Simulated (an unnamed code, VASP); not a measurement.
Two plane-wave programs on MgS5

```
Mg S
1.0
     5.78105    0.00000    0.00000
    -2.89052    5.00653    0.00000
     0.00000    0.00000    4.73226
Mg S
1 5
Cartesian
  0.0000 0.0000 0.0000
  2.8905 0.0000 2.3661
  1.4453 2.5033 2.3661
  -1.4453 2.5033 2.3661
  0.0000 3.3377 0.0000
  2.8905 1.6688 0.0000
```

Change from the starting cell: species swapped into the YCu5 type (P6/mmm, No. 191).

Alike in both runs: task relaxation of cell and atoms; functional PBE; k mesh 3 × 3 × 4; occupations gaussian, width 0.1 eV; no spin polarisation.

|  | VASP | unnamed code |
| --- | --- | --- |
| version | VASP 6.6.1 | unnamed code |
| potentials or method | VASP PAW PBE potentials, release 64 (Mg, S), cutoff 600 eV | scalar-relativistic, plane waves, PAW |
| valence electrons in the cell | 32 | 40 |

```csv
,VASP,unnamed code,unnamed code less VASP
"gap on the k mesh at the Fermi level, each at its own relaxed structure (eV)",none,none,-
relaxed volume (Å³/atom),18.91,18.60,-0.307
relaxed cell length with the largest relative difference (Å),3.924,4.084,+0.1609
```

A gap of «none» marks a metal or a gap that the smearing closes. VASP's potentials hold 32 valence electrons a cell and the unnamed code's 40, so a difference there can come from the potentials and not from the codes.

The k mesh is coarse, so the values compare programs but aren't converged. Noted on VASP's run: the volume moved by over 15 %.

Time and hardware:

|  | VASP | unnamed code |
| --- | --- | --- |
| wall time | not given | 13 s |
| run on | 1 core | 1 thread |
| processor | AMD EPYC 7R13 | Arm Neoverse V1 |
| launch command | `mpirun -np 1 vasp_std > vasp.out` | `dft run input.yaml --threads 1 --pin off --max-ram 2560MiB --backend cpu --events-out ev --progress --plain --runs-dir out` |

Each run was timed once on a host shared with other jobs, which can slow it. The unnamed code's time covers its whole relaxation, of 6 steps. The unnamed code was a development build.
